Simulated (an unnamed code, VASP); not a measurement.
# Na4BI: VASP beside the unnamed code

```
Na B I
1.0
    -3.34048    3.37604    3.54163
     3.34048   -3.37604    3.54163
     3.34048    3.37604   -3.54163
Na B I
4 1 1
Direct
  0.49628 0.19675 0.29953
  0.10278 0.80325 0.29953
  0.89722 0.19675 0.70047
  0.50372 0.80325 0.70047
  0.00000 0.00000 0.00000
  0.50000 0.50000 0.00000
```

Alike in both runs: task relaxation of cell and atoms; functional PBE; k mesh 4 × 4 × 4; occupations gaussian, width 0.1 eV; no spin polarisation.

|  | VASP | unnamed code |
| --- | --- | --- |
| version | VASP 6.6.1 | unnamed code |
| potentials or method | VASP PAW PBE potentials, release 64 (Na_pv, B, I) | scalar-relativistic, plane waves, PAW |
| plane-wave cutoff (eV) | 600 | 420 |
| valence electrons in the cell | 38 | 56 |

```tsv
	VASP	unnamed code	unnamed code less VASP
gap on the k mesh at the Fermi level, each at its own relaxed structure (eV)	none	none	-
relaxed volume (Å³/atom)	27.68	29.40	+1.719
relaxed length of the cell vector where the two differ most in proportion (Å)	6.942	7.320	+0.3780
```

A gap of «none» marks a metal or a gap that the smearing closes. One of these differences is far larger than is usual between the two programs; its cause wasn't traced. VASP's potentials hold 38 valence electrons a cell and the unnamed code's 56, so a difference there can come from the potentials and not from the codes.

Neither program's run includes spin-orbit coupling.

How long it took:

|  | VASP | unnamed code |
| --- | --- | --- |
| wall time | not given | 120 s |
| run on | 1 core | 1 thread |
| processor | virtual AMD Turin | Intel Xeon Platinum 8488C (Sapphire Rapids) |
| launch command | `mpirun -np 1 vasp_std > vasp.out` | `dft run input.yaml --threads 1 --pin off --max-ram 2560MiB --backend cpu --events-out ev --progress --plain --runs-dir out` |

Each time is that of a single run on a host shared with other jobs, which can slow it. The unnamed code's time covers its whole relaxation, of 30 steps. The unnamed code was a development build. These times show the scale of the cost.
